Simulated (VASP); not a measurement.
# CdGaH5 (P4/mmm) in VASP: a series of runs

CdGaH5 is run at these levels: PBEsol, r2SCAN+rVV10; tasks: single point, relaxation of cell and atoms.

All numbers are computed with VASP 6.6.1; they aren't measurements. Logs are shortened: lines on timing, memory, paths and dates and some standing lists are left out, and cuts for length are marked.

## (1) The cell of the first run

It takes space group P4/mmm (No. 123, tetragonal). Conventional cell: a = 3.073 Å, b = 3.073 Å, c = 5.978 Å, α = 90.00°, β = 90.00°, γ = 90.00°. Within 2.7 Å of Cd (site symmetry 4/mmm) lie 8 H at 2.07 Å. Ga (site symmetry 4/mmm) has 12 H at 2.17 to 2.22 Å within 2.9 Å. Within 3.1 Å of H (site symmetry 4/mmm) lie 4 Ga at 2.17 Å and 12 H at 2.22 to 3.07 Å and 2 Cd at 2.99 Å. H (site symmetry 2mm) has 2 Cd at 2.07 Å and 7 H at 2.17 to 2.78 Å and 2 Ga at 2.22 Å within 2.8 Å.

## (2) Single point, PBEsol

Input file INCAR:

```
SYSTEM = CdGaH5
PREC = Accurate
ENCUT = 520
EDIFF = 1E-7
ISMEAR = -1
SIGMA = 0.03
LREAL = .FALSE.
LASPH = .TRUE.
NELM = 60
ALGO = Normal
ISIF = 2
LWAVE = .FALSE.
LCHARG = .FALSE.
GGA = PS
NBANDS = 24
```

Input file KPOINTS:

```
regular mesh
0
G
  6 6 4
  0 0 0
```

Input file POSCAR:

```
CdGaH5
1.0
    3.0732410120      0.0000000000      0.0000000000
    0.0000000000      3.0732410120      0.0000000000
    0.0000000000      0.0000000000      5.9782378232
Cd Ga H
1 1 5
Direct
    0.0000000000      0.0000000000      0.5000000000
    0.5000000000      0.5000000000      0.0000000000
    0.0000000000      0.0000000000      0.0000000000
    0.5000000000      0.0000000000      0.7322227087
    0.0000000000      0.5000000000      0.7322227087
    0.5000000000      0.0000000000      0.2677772913
    0.0000000000      0.5000000000      0.2677772913
```

Potentials or basis: VASP PAW PBE potentials, release 64 (Cd, Ga_d, H).

The run is started by

```
> cat potpaw_PBE.64/Cd/POTCAR potpaw_PBE.64/Ga_d/POTCAR potpaw_PBE.64/H/POTCAR > POTCAR
> mpirun -np 1 vasp_std > vasp.out
```

OUTCAR:

```text
SYSTEM = CdGaH5
   PREC = Accurate
   ENCUT = 520
   EDIFF = 1E-7
   ISMEAR = -1
   LREAL = .FALSE.
   LASPH = .TRUE.
   NELM = 60
   ISIF = 2
   GGA = PS

 ion  position               nearest neighbor table
   1  0.000  0.000  0.500-   4 2.07   5 2.07   6 2.07   7 2.07   5 2.07   7 2.07   4 2.07   6 2.07

   2  0.500  0.500  0.000-
   3  0.000  0.000  0.000-
   4  0.500  0.000  0.732-   1 2.07   1 2.07
   5  0.000  0.500  0.732-   1 2.07   1 2.07
   6  0.500  0.000  0.268-   1 2.07   1 2.07
   7  0.000  0.500  0.268-   1 2.07   1 2.07

  LATTYP: Found a simple tetragonal cell.
 ALAT       =     3.0732410120
 C/A-ratio  =     1.9452551231

  Lattice vectors:

 A1 = (   3.0732410120,   0.0000000000,   0.0000000000)
 A2 = (   0.0000000000,   3.0732410120,   0.0000000000)
 A3 = (   0.0000000000,   0.0000000000,   5.9782378232)

Analysis of symmetry for initial positions (statically):
=====================================================================
 Subroutine PRICEL returns:
 Original cell was already a primitive cell.

 Routine SETGRP: Setting up the symmetry group for a
 simple tetragonal supercell.

 Subroutine GETGRP returns: Found 16 space group operations
 (whereof 16 operations were pure point group operations)
 out of a pool of 16 trial point group operations.

The static configuration has the point symmetry D_4h.

Analysis of symmetry for dynamics (positions and initial velocities):
=====================================================================
 Subroutine PRICEL returns:
 Original cell was already a primitive cell.

 Routine SETGRP: Setting up the symmetry group for a
 simple tetragonal supercell.

 Subroutine GETGRP returns: Found 16 space group operations
 (whereof 16 operations were pure point group operations)
 out of a pool of 16 trial point group operations.

The dynamic configuration has the point symmetry D_4h.

 Subroutine INISYM returns: Found 16 space group operations
 (whereof 16 operations are pure point group operations),
 and found     1 'primitive' translations

----------------------------------------------------------------------------------------

                                     Primitive cell

  volume of cell :      56.4633

  direct lattice vectors                    reciprocal lattice vectors
     3.073241012  0.000000000  0.000000000     0.325389384  0.000000000  0.000000000
     0.000000000  3.073241012  0.000000000     0.000000000  0.325389384  0.000000000
     0.000000000  0.000000000  5.978237823     0.000000000  0.000000000  0.167273372

  length of vectors
     3.073241012  3.073241012  5.978237823     0.325389384  0.325389384  0.167273372

  position of ions in fractional coordinates (direct lattice)
     0.000000000  0.000000000  0.500000000
     0.500000000  0.500000000  0.000000000
     0.000000000  0.000000000  0.000000000
     0.500000000  0.000000000  0.732222709
     0.000000000  0.500000000  0.732222709
     0.500000000  0.000000000  0.267777291
     0.000000000  0.500000000  0.267777291

  ion indices of the primitive-cell ions
   primitive index   ion index
                 1           1
                 2           2
                 3           3
                 4           4
                 5           5
                 6           6
                 7           7

----------------------------------------------------------------------------------------

 KPOINTS: regular mesh

Automatic generation of k-mesh.
 Grid dimensions read from file:
 generate k-points for:    6    6    4

 Generating k-lattice:

  Cartesian coordinates                     Fractional coordinates (reciprocal lattice)
     0.054231564  0.000000000  0.000000000     0.166666667  0.000000000  0.000000000
     0.000000000  0.054231564  0.000000000     0.000000000  0.166666667  0.000000000
     0.000000000  0.000000000  0.041818343     0.000000000  0.000000000  0.250000000

  Length of vectors
     0.054231564  0.054231564  0.041818343

  Shift w.r.t. Gamma in fractional coordinates (k-lattice)
     0.000000000  0.000000000  0.000000000

 Subroutine IBZKPT returns following result:
 ===========================================

 Found     30 irreducible k-points:

 Following reciprocal coordinates:
            Coordinates               Weight
  0.000000  0.000000  0.000000      1.000000
  0.166667  0.000000  0.000000      4.000000
  0.333333  0.000000  0.000000      4.000000
  0.500000  0.000000  0.000000      2.000000
  0.166667  0.166667  0.000000      4.000000
  0.333333  0.166667  0.000000      8.000000
[... 16 lines left out ...]
  0.333333  0.000000  0.500000      4.000000
  0.500000  0.000000  0.500000      2.000000
 [... further k-points ...]
   k-points           NKPTS =     30   k-points in BZ     NKDIM =     30   number of bands    NBANDS=     24
   number of dos      NEDOS =    301   number of ions     NIONS =      7
   total plane-waves  NPLWV =  27648
   dimension x,y,z NGX =    24 NGY =   24 NGZ =   48
   dimension x,y,z NGXF=    48 NGYF=   48 NGZF=   96
   ions per type =               1   1   5
   NGX,Y,Z   is equivalent  to a cutoff of  12.98, 12.98, 13.35 a.u.
   NGXF,Y,Z  is equivalent  to a cutoff of  25.97, 25.97, 26.70 a.u.
 SYSTEM =  CdGaH5
   PREC   = accura    normal or accurate (medium, high low for compatibility)
   ISTART =      0    job   : 0-new  1-cont  2-samecut
   ICHARG =      2    charge: 1-file 2-atom 10-const
   ISPIN  =      1    spin polarized calculation?
   LNONCOLLINEAR =      F non collinear calculations
   LSORBIT =      F    spin-orbit coupling
   LASPH  =      T    aspherical Exc in radial PAW
   ENCUT  =  520.0 eV  38.22 Ry    6.18 a.u.   5.71  5.71 11.12*2*pi/ulx,y,z
   NELM   =     60;   NELMIN=  2; NELMDL= -5     # of ELM steps
   EDIFF  = 0.1E-06   stopping-criterion for ELM
   LREAL  =      F    real-space projection
   EDIFFG = 0.1E-05   stopping-criterion for IOM
   NSW    =      0    number of steps for IOM
   IBRION =     -1    ionic relax: 0-MD 1-quasi-New 2-CG
   NFREE  =      0    steps in history (QN), initial steepest desc. (CG)
   ISIF   =      2    stress and relaxation
   ISYM   =      2    0-nonsym 1-usesym 2-fastsym
   POTIM  = 0.5000    time-step for ionic-motion
   TEBEG  =    0.0;   TEEND  =   0.0 temperature during run
   PSTRESS=    0.0 pullay stress
   NELECT =      30.0000    total number of electrons
   NUPDOWN=      -1.0000    fix difference up-down
   EMIN   =  10.00;   EMAX   =-10.00  energy-range for DOS
   EFERMI =   0.00;   METHOD = LEGACY
   ISMEAR =    -1;   SIGMA  =   0.03  broadening in eV -4-tet -1-fermi 0-gaus
   EFERMI_NEDOS =   21; number of points for ismear=-14 and -15
   IALGO  =     38    algorithm
   IMIX   =      4    mixing-type and parameters
     AMIX     =   0.40;   BMIX     =  1.00
     AMIX_MAG =   1.60;   BMIX_MAG =  1.00
  volume/ion in A,a.u.               =       8.07        54.43
  Fermi-wavevector in a.u.,A,eV,Ry     =   1.325948  2.505678 23.920915  1.758138
  Thomas-Fermi vector in A             =   2.455371
   LORBIT       =      0    0 simple, 1 ext, 2 COOP (PROOUT), +10 PAW based schemes
   GGA     = PS    functional components
   LHFCALC =     F    Hartree Fock is set to
   AEXX    =    0.0000 exact exchange contribution
   IVDW    =     0    specifies the selected vdW correction
   LEPSILON=     F    determine dielectric tensor
   LRPA    =     F    only Hartree local field effects (RPA)
 non-spin polarized calculation
  energy-cutoff  :      520.00
  volume of cell :       56.46
 maximum number of plane-waves:      1540
 NGX is ok and might be reduce to    24

 number of electron      30.0000008 magnetization

 Free energy of the ion-electron system (eV)
  ---------------------------------------------------
  ext. energy  EPLUGINS =         0.00000000
  ---------------------------------------------------
  free energy    TOTEN  =       -16.84267182 eV

  energy without entropy =      -16.83827435  energy(sigma->0) =      -16.84047308

 E-fermi :   3.0910     XC(G=0): -11.0378

 val. band max:        3.0760482211   @ k =   0.5000   0.3333   0.5000
 cond. band min:       3.1054600996   @ k =   0.5000   0.0000   0.2500
 fundamental gap:      0.0294118785
 Fermi energy:         3.0910369589

 k-point     1 :       0.0000    0.0000    0.0000
  band No.  band energies     occupation
      1     -11.7126      2.00000
      2     -11.6881      2.00000
      3     -11.5542      2.00000
      4     -11.5542      2.00000
      5     -11.4896      2.00000
      6      -8.5613      2.00000
[... 16 lines left out ...]
     23      15.1285      0.00000
     24      15.2290      0.00000

 k-point     2 :       0.1667    0.0000    0.0000
  band No.  band energies     occupation
      1     -11.6932      2.00000
      2     -11.6528      2.00000
      3     -11.5833      2.00000
      4     -11.5522      2.00000
      5     -11.5062      2.00000
      6      -8.1348      2.00000
[... 16 lines left out ...]
     23      13.7476      0.00000
     24      15.8121      0.00000

 k-point     3 :       0.3333    0.0000    0.0000
  band No.  band energies     occupation
      1     -11.6739      2.00000
      2     -11.6393      2.00000
      3     -11.5669      2.00000
      4     -11.5483      2.00000
      5     -11.5392      2.00000
      6      -6.9894      2.00000
[... 16 lines left out ...]
     23      14.8181      0.00000
     24      16.2294      0.00000
[... 514 lines left out ...]
 k-point    23 :       0.3333    0.0000    0.5000
  band No.  band energies     occupation
      1     -11.6737      2.00000
      2     -11.6430      2.00000
      3     -11.5668      2.00000
      4     -11.5484      2.00000
      5     -11.5392      2.00000
      6      -6.9061      2.00000
[... 16 lines left out ...]
     23      14.5726      0.00000
     24      15.2569      0.00000

 k-point    24 :       0.5000    0.0000    0.5000
  band No.  band energies     occupation
      1     -11.6707      2.00000
      2     -11.6652      2.00000
      3     -11.5556      2.00000
      4     -11.5465      2.00000
      5     -11.5256      2.00000
      6      -6.7599      2.00000
[... 16 lines left out ...]
     23      14.4446      0.00000
     24      15.0746      0.00000

 [... further k-points ...]

------------------------ aborting loop because EDIFF is reached ----------------------------------------

  FORCE on cell =-STRESS in cart. coord.  units (eV):
  Direction    XX          YY          ZZ          XY          YZ          ZX
  --------------------------------------------------------------------------------------
  -------------------------------------------------------------------------------------
  Total        0.0763190      0.0763190      0.1414929      0.0000000      0.0000000     -0.0000000
  in kB        2.1655917      2.1655917      4.0149384      0.0000000      0.0000000     -0.0000000
  external PRESSURE =       2.7820406 kB  Pullay stress =       0.0000000 kB

 VOLUME and BASIS-vectors are now :
 -----------------------------------------------------------------------------
  energy-cutoff  :      520.00
  volume of cell :       56.46
      direct lattice vectors                 reciprocal lattice vectors
     3.073241012  0.000000000  0.000000000     0.325389384  0.000000000  0.000000000
     0.000000000  3.073241012  0.000000000     0.000000000  0.325389384  0.000000000
     0.000000000  0.000000000  5.978237823     0.000000000  0.000000000  0.167273372

 POSITION                                       TOTAL-FORCE (eV/Angst)
 -----------------------------------------------------------------------------------
      0.00000      0.00000      2.98912         0.000000      0.000000      0.000000
      1.53662      1.53662      0.00000         0.000000      0.000000      0.000000
      0.00000      0.00000      0.00000         0.000000      0.000000      0.000000
      1.53662      0.00000      4.37740         0.000000     -0.000000      0.016823
      0.00000      1.53662      4.37740         0.000000      0.000000      0.016823
      1.53662      0.00000      1.60084         0.000000     -0.000000     -0.016823
      0.00000      1.53662      1.60084        -0.000000     -0.000000     -0.016823
 -----------------------------------------------------------------------------------
    total drift:                                0.000000     -0.000000     -0.000000

  FREE ENERGIE OF THE ION-ELECTRON SYSTEM (eV)
  ---------------------------------------------------
  free  energy   TOTEN  =       -16.8426718190 eV

  energy  without entropy=      -16.8382743475  energy(sigma->0) =      -16.84047308
```

Wall time 34 s (1 thread of Intel Xeon Platinum 8488C (Sapphire Rapids), shared host); peak memory 0.19 GiB.

What came out:

* Free energy: -16.8427 eV
* Pressure: 0.3 GPa
* Largest force: 0.017 eV/Å
* Band gap on the k mesh: zero (bands 15 and 16 overlap by 4.40 eV)

Forces in eV/Å, atoms in the order of the input:
```
Cd   0.000  0.000  0.000
Ga   0.000  0.000  0.000
H    0.000  0.000  0.000
H    0.000  0.000  0.017
H    0.000  0.000  0.017
H    0.000  0.000 -0.017
H    0.000  0.000 -0.017
```

Stress tensor (GPa, compression positive):
```
0.22 0.00 0.00
0.00 0.22 0.00
0.00 0.00 0.40
```

Levels at points of the mesh, in eV from the Fermi level:
```csv
k point,band 13,band 14,band 15,band 16,band 17,band 18
"(0.00, 0.00, 0.00)",-6.29,1.64,1.70,3.36,5.40,5.40
"(0.50, 0.00, 0.00)",-3.88,-2.79,-2.78,-1.99,5.38,6.83
"(0.50, 0.50, 0.00)",-2.70,-2.40,-0.64,-0.64,1.39,1.39
"(0.00, 0.00, 0.50)",-3.04,0.20,1.26,2.11,4.13,5.88
"(0.50, 0.00, 0.50)",-5.87,-5.09,-0.70,2.31,3.12,4.91
"(0.50, 0.50, 0.50)",-3.05,-3.05,-2.73,-2.43,1.22,2.04
```

Caveat: the PAW data sets were made with another functional, which shifts forces and pressure a little.

## (3) Single point, r2SCAN+rVV10

This run uses another cell than the first one, of 8.37 Å³/atom.

Input file POSCAR:

```
CdGaH5
1.0
    3.0840948503      0.0000000000      0.0000000000
    0.0000000000      3.0840948503      0.0000000000
    0.0000000000      0.0000000000      6.1592685309
Cd Ga H
1 1 5
Direct
    0.0000000000      0.0000000000      0.5000000000
    0.5000000000      0.5000000000      0.0000000000
    0.0000000000      0.0000000000      0.0000000000
    0.5000000000      0.0000000000      0.7155844228
    0.0000000000      0.5000000000      0.7155844228
    0.5000000000      0.0000000000      0.2844155772
    0.0000000000      0.5000000000      0.2844155772
```

Input file INCAR.step1:

```
PREC = Accurate
ENCUT = 520
ISMEAR = -1
SIGMA = 0.03
LREAL = F
LASPH = T
NELM = 80
NBANDS = 24
GGA = PE
ALGO = Normal
EDIFF = 1E-4
LWAVE = T
LCHARG = F
```

Input file INCAR.step2:

```
PREC = Accurate
ENCUT = 520
EDIFF = 1E-6
ISMEAR = -1
SIGMA = 0.03
LREAL = F
LASPH = T
NELM = 80
ALGO = Normal
ISIF = 2
LWAVE = F
LCHARG = F
METAGGA = R2SCAN
LMIXTAU = T
LUSE_VDW = T
IVDW_NL = 2
BPARAM = 11.95
CPARAM = 0.0093
NBANDS = 24
ISTART = 1
```

Input file KPOINTS:

```
regular mesh
0
Gamma
  8 8 4
```

Potentials or basis: VASP PAW PBE potentials, release 64 (Cd, Ga_d, H).

The run is started by

```
> cat potpaw_PBE.64/Cd/POTCAR potpaw_PBE.64/Ga_d/POTCAR potpaw_PBE.64/H/POTCAR > POTCAR
> cp INCAR.step1 INCAR
> mpirun -np 1 vasp_std > vasp.out
> cp INCAR.step2 INCAR
> mpirun -np 1 vasp_std > vasp.out
```

Wall time 2.8 min (1 thread of Intel Xeon Platinum 8488C (Sapphire Rapids), shared host); peak memory 0.33 GiB.

It converged, with:

* Free energy: -43.0810 eV
* Pressure: 0.3 GPa
* Largest force: 0.016 eV/Å
* Band gap on the k mesh: zero (bands 15 and 16 overlap by 4.35 eV)

Forces on the atoms (eV/Å):
```
Cd   0.000  0.000  0.000
Ga   0.000  0.000  0.000
H    0.000  0.000  0.000
H    0.000  0.000  0.016
H    0.000  0.000  0.016
H    0.000  0.000 -0.016
H    0.000  0.000 -0.016
```

Stress tensor (GPa, compression positive):
```
0.28 0.00 0.00
0.00 0.28 0.00
0.00 0.00 0.42
```

Levels at points of the mesh, in eV from the Fermi level:
```csv
k point,band 12,band 13,band 14,band 15,band 16,band 17,band 18,band 19
"(0.00, 0.00, 0.00)",-7.73,-6.74,1.65,1.91,3.77,5.55,6.17,6.17
"(0.50, 0.00, 0.00)",-6.77,-3.88,-3.16,-2.53,-2.28,6.29,7.57,8.20
"(0.50, 0.50, 0.00)",-4.79,-2.55,-1.95,-0.53,-0.53,1.39,1.39,2.73
"(0.00, 0.00, 0.50)",-8.58,-3.80,0.65,1.40,2.17,4.58,6.61,6.61
"(0.50, 0.00, 0.50)",-5.93,-5.81,-5.16,-1.29,1.76,3.63,5.74,8.56
"(0.50, 0.50, 0.50)",-4.04,-2.56,-2.55,-2.55,-1.96,1.80,2.70,4.14
```

Caveat: the PAW data sets were made with another functional, which shifts forces and pressure a little.

(Part 1 of 2 ends here.)

The gap in the log of VASP goes by the Fermi energy; the results here count the filled bands.